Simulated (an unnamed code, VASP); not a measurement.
## Al: VASP beside the unnamed code

```
Al
1.0
    -0.85588    1.71176    1.71176
     1.71176   -0.85588    1.71176
     1.71176    1.71176   -0.85588
Al
1
Direct
  0.00000 0.00000 0.00000
```

Alike in both runs: task single point; functional PBE; k mesh 28 × 28 × 28; occupations gaussian, width 0.15 eV; no spin polarisation.

|  | VASP | unnamed code |
| --- | --- | --- |
| version | VASP 6.6.1 | unnamed code |
| potentials or method | VASP PAW PBE potentials, release 64 (Al) | scalar-relativistic, plane waves, PAW |
| plane-wave cutoff (eV) | 520 | 420 |
| valence electrons in the cell | 3 | 3 |

```tsv
	VASP	unnamed code	unnamed code less VASP
gap on the k mesh at the Fermi level (eV)	none	none	-
pressure (GPa)	14.5	14.5	-0.01
```

A gap of «none» marks a metal or a gap that the smearing closes.

How long it took:

- unnamed code: 4.5 s of wall time on 1 thread of an Intel Xeon Platinum 8259CL (Skylake/Cascade Lake), started by `dft run input.yaml --threads 1 --pin off --max-ram 2560MiB --backend cpu --events-out ev --progress --plain --runs-dir out`.

Each run was timed once on a host shared with other jobs, which can slow it. A run may also have computed things that aren't shown. The unnamed code was a development build.
